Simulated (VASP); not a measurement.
# CaH (P6_3/mmc) in VASP: a series of runs

CaH is run at these levels: PBE; tasks: single point, relaxation of cell and atoms.

Everything below comes from runs of VASP 6.6.1. Logs are shortened: lines on timing, memory, paths and dates and some standing lists are left out, and cuts for length are marked.

### 1 The cell of the first run

Symmetry: P6_3/mmc, No. 194, hexagonal system. Conventional cell: a = 3.719 Å, b = 3.719 Å, c = 4.699 Å, α = 90.00°, β = 90.00°, γ = 120.00°. Within 3.2 Å of Ca (site symmetry -6m2) lie 6 H at 2.45 Å and 6 Ca at 3.18 Å. H (site symmetry -3m) has 2 H at 2.35 Å and 6 Ca at 2.45 Å within 3.1 Å.

The cell was generated, and may not be a known phase.

### 2 Single point, PBE

File INCAR:

```
SYSTEM = CaH
  PREC = Accurate
  ENCUT = 520
  EDIFF = 1E-7
  ISMEAR = 0
  SIGMA = 0.1
  LREAL = .FALSE.
  LASPH = .TRUE.
  NELM = 60
  ALGO = Normal
  ISIF = 2
  LWAVE = .FALSE.
  LCHARG = .FALSE.
  GGA = PE
  NBANDS = 19
```

File KPOINTS:

```
regular mesh
0
G
  6 6 4
  0 0 0
```

File POSCAR:

```
CaH
1.0
    3.7188759900      0.0000000000      0.0000000000
   -1.8594380000      3.2206410800      0.0000000000
    0.0000000000      0.0000000000      4.6989756000
Ca H
2 2
Direct
    0.3333333300      0.6666666700      0.2500000000
    0.6666666700      0.3333333300      0.7500000000
    0.0000000000      0.0000000000      0.0000000000
    0.0000000000      0.0000000000      0.5000000000
```

Potentials or basis: VASP PAW PBE potentials, release 64 (Ca_sv, H).

On the command line:

```console
cat potpaw_PBE.64/Ca_sv/POTCAR potpaw_PBE.64/H/POTCAR > POTCAR
mpirun -np 1 vasp_std > vasp.out
```

OUTCAR:

```text
SYSTEM = CaH
   PREC = Accurate
   ENCUT = 520
   EDIFF = 1E-7
   ISMEAR = 0
   LREAL = .FALSE.
   LASPH = .TRUE.
   NELM = 60
   ISIF = 2
   GGA = PE

 ion  position               nearest neighbor table
   1  0.333  0.667  0.250-
   2  0.667  0.333  0.750-
   3  0.000  0.000  0.000-
   4  0.000  0.000  0.500-

  LATTYP: Found a hexagonal cell.
 ALAT       =     3.7188759900
 C/A-ratio  =     1.2635472688

  Lattice vectors:

 A1 = (   3.7188759900,   0.0000000000,   0.0000000000)
 A2 = (  -1.8594380000,   3.2206410800,   0.0000000000)
 A3 = (   0.0000000000,   0.0000000000,   4.6989756000)

Analysis of symmetry for initial positions (statically):
=====================================================================
 Subroutine PRICEL returns:
 Original cell was already a primitive cell.

 Routine SETGRP: Setting up the symmetry group for a
 hexagonal supercell.

 Subroutine GETGRP returns: Found 24 space group operations
 (whereof 12 operations were pure point group operations)
 out of a pool of 24 trial point group operations.

The static configuration has the point symmetry D_3d.
 The point group associated with its full space group is D_6h.

Analysis of symmetry for dynamics (positions and initial velocities):
=====================================================================
 Subroutine PRICEL returns:
 Original cell was already a primitive cell.

 Routine SETGRP: Setting up the symmetry group for a
 hexagonal supercell.

 Subroutine GETGRP returns: Found 24 space group operations
 (whereof 12 operations were pure point group operations)
 out of a pool of 24 trial point group operations.

The dynamic configuration has the point symmetry D_3d.
 The point group associated with its full space group is D_6h.

 Subroutine INISYM returns: Found 24 space group operations
 (whereof 12 operations are pure point group operations),
 and found     1 'primitive' translations

----------------------------------------------------------------------------------------

                                     Primitive cell

  volume of cell :      56.2804

  direct lattice vectors                    reciprocal lattice vectors
     3.718875990  0.000000000  0.000000000     0.268898453  0.155248595  0.000000000
    -1.859438000  3.220641080  0.000000000     0.000000000  0.310497188  0.000000000
     0.000000000  0.000000000  4.698975600     0.000000000  0.000000000  0.212812341

  length of vectors
     3.718875990  3.718875992  4.698975600     0.310497188  0.310497188  0.212812341

  position of ions in fractional coordinates (direct lattice)
     0.333333330  0.666666670  0.250000000
     0.666666670  0.333333330  0.750000000
     0.000000000  0.000000000  0.000000000
     0.000000000  0.000000000  0.500000000

  ion indices of the primitive-cell ions
   primitive index   ion index
                 1           1
                 2           2
                 3           3
                 4           4

----------------------------------------------------------------------------------------

 KPOINTS: regular mesh

Automatic generation of k-mesh.
 Grid dimensions read from file:
 generate k-points for:    6    6    4

 Generating k-lattice:

  Cartesian coordinates                     Fractional coordinates (reciprocal lattice)
     0.044816409  0.025874766  0.000000000     0.166666667 -0.000000000  0.000000000
     0.000000000  0.051749531  0.000000000     0.000000000  0.166666667  0.000000000
     0.000000000  0.000000000  0.053203085     0.000000000  0.000000000  0.250000000

  Length of vectors
     0.051749531  0.051749531  0.053203085

  Shift w.r.t. Gamma in fractional coordinates (k-lattice)
     0.000000000  0.000000000  0.000000000

 Subroutine IBZKPT returns following result:
 ===========================================

 Found     21 irreducible k-points:

 Following reciprocal coordinates:
            Coordinates               Weight
  0.000000  0.000000  0.000000      1.000000
  0.166667  0.000000  0.000000      6.000000
  0.333333  0.000000  0.000000      6.000000
  0.500000  0.000000  0.000000      3.000000
  0.166667  0.166667  0.000000      6.000000
  0.333333  0.166667  0.000000     12.000000
[... 13 lines left out ...]
  0.333333  0.166667  0.500000     12.000000
  0.333333  0.333333  0.500000      2.000000
   k-points           NKPTS =     21   k-points in BZ     NKDIM =     21   number of bands    NBANDS=     19
   number of dos      NEDOS =    301   number of ions     NIONS =      4
   total plane-waves  NPLWV =  28224
   dimension x,y,z NGX =    28 NGY =   28 NGZ =   36
   dimension x,y,z NGXF=    56 NGYF=   56 NGZF=   72
   ions per type =               2   2
   NGX,Y,Z   is equivalent  to a cutoff of  12.52, 12.52, 12.74 a.u.
   NGXF,Y,Z  is equivalent  to a cutoff of  25.03, 25.03, 25.47 a.u.
 SYSTEM =  CaH
   PREC   = accura    normal or accurate (medium, high low for compatibility)
   ISTART =      0    job   : 0-new  1-cont  2-samecut
   ICHARG =      2    charge: 1-file 2-atom 10-const
   ISPIN  =      1    spin polarized calculation?
   LNONCOLLINEAR =      F non collinear calculations
   LSORBIT =      F    spin-orbit coupling
   LASPH  =      T    aspherical Exc in radial PAW
   ENCUT  =  520.0 eV  38.22 Ry    6.18 a.u.   6.91  6.91  8.74*2*pi/ulx,y,z
   NELM   =     60;   NELMIN=  2; NELMDL= -5     # of ELM steps
   EDIFF  = 0.1E-06   stopping-criterion for ELM
   LREAL  =      F    real-space projection
   EDIFFG = 0.1E-05   stopping-criterion for IOM
   NSW    =      0    number of steps for IOM
   IBRION =     -1    ionic relax: 0-MD 1-quasi-New 2-CG
   NFREE  =      0    steps in history (QN), initial steepest desc. (CG)
   ISIF   =      2    stress and relaxation
   ISYM   =      2    0-nonsym 1-usesym 2-fastsym
   POTIM  = 0.5000    time-step for ionic-motion
   TEBEG  =    0.0;   TEEND  =   0.0 temperature during run
   PSTRESS=    0.0 pullay stress
   NELECT =      22.0000    total number of electrons
   NUPDOWN=      -1.0000    fix difference up-down
   EMIN   =  10.00;   EMAX   =-10.00  energy-range for DOS
   EFERMI =   0.00;   METHOD = LEGACY
   ISMEAR =     0;   SIGMA  =   0.10  broadening in eV -4-tet -1-fermi 0-gaus
   EFERMI_NEDOS =   21; number of points for ismear=-14 and -15
   IALGO  =     38    algorithm
   IMIX   =      4    mixing-type and parameters
     AMIX     =   0.40;   BMIX     =  1.00
     AMIX_MAG =   1.60;   BMIX_MAG =  1.00
  volume/ion in A,a.u.               =      14.07        94.95
  Fermi-wavevector in a.u.,A,eV,Ry     =   1.197007  2.262015 19.494775  1.432826
  Thomas-Fermi vector in A             =   2.332933
   LORBIT       =      0    0 simple, 1 ext, 2 COOP (PROOUT), +10 PAW based schemes
   GGA     = PE    functional components
   LHFCALC =     F    Hartree Fock is set to
   AEXX    =    0.0000 exact exchange contribution
   IVDW    =     0    specifies the selected vdW correction
   LEPSILON=     F    determine dielectric tensor
   LRPA    =     F    only Hartree local field effects (RPA)
 non-spin polarized calculation
 Gauss-broadening in eV      SIGMA  =   0.10
  energy-cutoff  :      520.00
  volume of cell :       56.28
 maximum number of plane-waves:      1530
 NGX is ok and might be reduce to    28

 number of electron      22.0000001 magnetization

 Free energy of the ion-electron system (eV)
  ---------------------------------------------------
  ext. energy  EPLUGINS =         0.00000000
  ---------------------------------------------------
  free energy    TOTEN  =       -10.87240154 eV

  energy without entropy =      -10.85268067  energy(sigma->0) =      -10.86254111

 E-fermi :   4.3095     XC(G=0):  -9.6270

 val. band max:        4.0164830982   @ k =   0.5000   0.0000   0.0000
 cond. band min:       4.3260337106   @ k =   0.1667   0.0000   0.2500
 fundamental gap:      0.3095506125
 Fermi energy:         4.3095445803

 k-point     1 :       0.0000    0.0000    0.0000
  band No.  band energies     occupation
      1     -36.8700      2.00000
      2     -36.6855      2.00000
      3     -18.3536      2.00000
      4     -17.8367      2.00000
      5     -17.8367      2.00000
      6     -17.6217      2.00000
[... 11 lines left out ...]
     18       7.5320      0.00000
     19       9.2421      0.00000

 k-point     2 :       0.1667    0.0000    0.0000
  band No.  band energies     occupation
      1     -36.8539      2.00000
      2     -36.6913      2.00000
      3     -18.2994      2.00000
      4     -17.8874      2.00000
      5     -17.8674      2.00000
      6     -17.6847      2.00000
[... 11 lines left out ...]
     18       8.6194      0.00000
     19       9.6974      0.00000

 k-point     3 :       0.3333    0.0000    0.0000
  band No.  band energies     occupation
      1     -36.8154      2.00000
      2     -36.7095      2.00000
      3     -18.1631      2.00000
      4     -18.0047      2.00000
      5     -17.9219      2.00000
      6     -17.7889      2.00000
[... 11 lines left out ...]
     18       9.4828      0.00000
     19      10.1998      0.00000

 k-point     4 :       0.5000    0.0000    0.0000
  band No.  band energies     occupation
      1     -36.7875      2.00000
      2     -36.7272      2.00000
      3     -18.0694      2.00000
      4     -18.0566      2.00000
      5     -17.9469      2.00000
      6     -17.8321      2.00000
[... 11 lines left out ...]
     18       9.6342      0.00000
     19       9.8816      0.00000

 k-point     5 :       0.1667    0.1667    0.0000
  band No.  band energies     occupation
      1     -36.8263      2.00000
      2     -36.7037      2.00000
      3     -18.2028      2.00000
      4     -17.9639      2.00000
      5     -17.9230      2.00000
      6     -17.7477      2.00000
[... 11 lines left out ...]
     18       9.3255      0.00000
     19      10.1958      0.00000

 k-point     6 :       0.3333    0.1667    0.0000
  band No.  band energies     occupation
      1     -36.7878      2.00000
      2     -36.7269      2.00000
      3     -18.0716      2.00000
      4     -18.0589      2.00000
      5     -17.9311      2.00000
      6     -17.8202      2.00000
[... 11 lines left out ...]
     18       9.4455      0.00000
     19       9.6127      0.00000

 k-point     7 :       0.3333    0.3333    0.0000
  band No.  band energies     occupation
      1     -36.7548      2.00000
      2     -36.7548      2.00000
      3     -18.1103      2.00000
      4     -17.9255      2.00000
      5     -17.9255      2.00000
      6     -17.8759      2.00000
[... 11 lines left out ...]
     18       9.3426      0.00000
     19       9.5728      0.00000

 k-point     8 :       0.0000    0.0000    0.2500
  band No.  band energies     occupation
      1     -36.8432      2.00000
      2     -36.7127      2.00000
      3     -18.2480      2.00000
      4     -17.8053      2.00000
      5     -17.8053      2.00000
      6     -17.6848      2.00000
[... 190 lines left out ...]
 k-point    17 :       0.3333    0.0000    0.5000
  band No.  band energies     occupation
      1     -36.7622      2.00000
      2     -36.7622      2.00000
      3     -18.1854      2.00000
      4     -18.1854      2.00000
      5     -17.7670      2.00000
      6     -17.7670      2.00000
[... 11 lines left out ...]
     18       9.2204      0.00000
     19       9.2878      0.00000

 k-point    18 :       0.5000    0.0000    0.5000
  band No.  band energies     occupation
      1     -36.7569      2.00000
      2     -36.7569      2.00000
      3     -18.2417      2.00000
      4     -18.2417      2.00000
      5     -17.7794      2.00000
      6     -17.7794      2.00000
[... 11 lines left out ...]
     18       9.3079      0.00000
     19       9.4558      0.00000

 k-point    19 :       0.1667    0.1667    0.5000
  band No.  band energies     occupation
      1     -36.7649      2.00000
      2     -36.7649      2.00000
      3     -18.1483      2.00000
      4     -18.1483      2.00000
      5     -17.7831      2.00000
      6     -17.7831      2.00000
[... 11 lines left out ...]
     18       9.0926      0.00000
     19       9.3349      0.00000

 k-point    20 :       0.3333    0.1667    0.5000
  band No.  band energies     occupation
      1     -36.7569      2.00000
      2     -36.7569      2.00000
      3     -18.2186      2.00000
      4     -18.2186      2.00000
      5     -17.8333      2.00000
      6     -17.8333      2.00000
[... 11 lines left out ...]
     18       9.1157      0.00000
     19       9.6303      0.00000

 k-point    21 :       0.3333    0.3333    0.5000
  band No.  band energies     occupation
      1     -36.7542      2.00000
      2     -36.7542      2.00000
      3     -18.2163      2.00000
      4     -18.2163      2.00000
      5     -17.8904      2.00000
      6     -17.8904      2.00000
[... 11 lines left out ...]
     18       8.5989      0.00000
     19      10.4185      0.00000

------------------------ aborting loop because EDIFF is reached ----------------------------------------

  FORCE on cell =-STRESS in cart. coord.  units (eV):
  Direction    XX          YY          ZZ          XY          YZ          ZX
  --------------------------------------------------------------------------------------
  -------------------------------------------------------------------------------------
  Total        1.5336386      1.5336386      6.2582040     -0.0000000      0.0000000     -0.0000000
  in kB       43.6592624     43.6592624    178.1570793     -0.0000001      0.0000000     -0.0000000
  external PRESSURE =      88.4918680 kB  Pullay stress =       0.0000000 kB

 VOLUME and BASIS-vectors are now :
 -----------------------------------------------------------------------------
  energy-cutoff  :      520.00
  volume of cell :       56.28
      direct lattice vectors                 reciprocal lattice vectors
     3.718875990  0.000000000  0.000000000     0.268898453  0.155248595  0.000000000
    -1.859438000  3.220641080  0.000000000     0.000000000  0.310497188  0.000000000
     0.000000000  0.000000000  4.698975600     0.000000000  0.000000000  0.212812341

 POSITION                                       TOTAL-FORCE (eV/Angst)
 -----------------------------------------------------------------------------------
     -0.00000      2.14709      1.17474        -0.000000      0.000000      0.000000
      1.85944      1.07355      3.52423         0.000000     -0.000000      0.000000
      0.00000      0.00000      0.00000         0.000000      0.000000      0.000000
      0.00000      0.00000      2.34949         0.000000      0.000000      0.000000
 -----------------------------------------------------------------------------------
    total drift:                               -0.000005      0.000003     -0.000000

  FREE ENERGIE OF THE ION-ELECTRON SYSTEM (eV)
  ---------------------------------------------------
  free  energy   TOTEN  =       -10.8724015448 eV

  energy  without entropy=      -10.8526806736  energy(sigma->0) =      -10.86254111
```

It took 70 s on 1 thread of AMD EPYC 7R13, shared host; peak memory 0.15 GiB.

What came out:

```
Free energy            : -10.8724 eV
Pressure               : 8.8 GPa
Band gap on the k mesh : zero (bands 11 and 12 overlap by 2.42 eV)
```

Stress tensor (GPa, compression positive):
```
 4.37  0.00  0.00
 0.00  4.37  0.00
 0.00  0.00 17.82
```

Caveat: the stress differs along the axes, from 4 to 18 GPa.

(Continued in part 2 of 2.)

The gap in the log of VASP goes by the Fermi energy; the results here count the filled bands.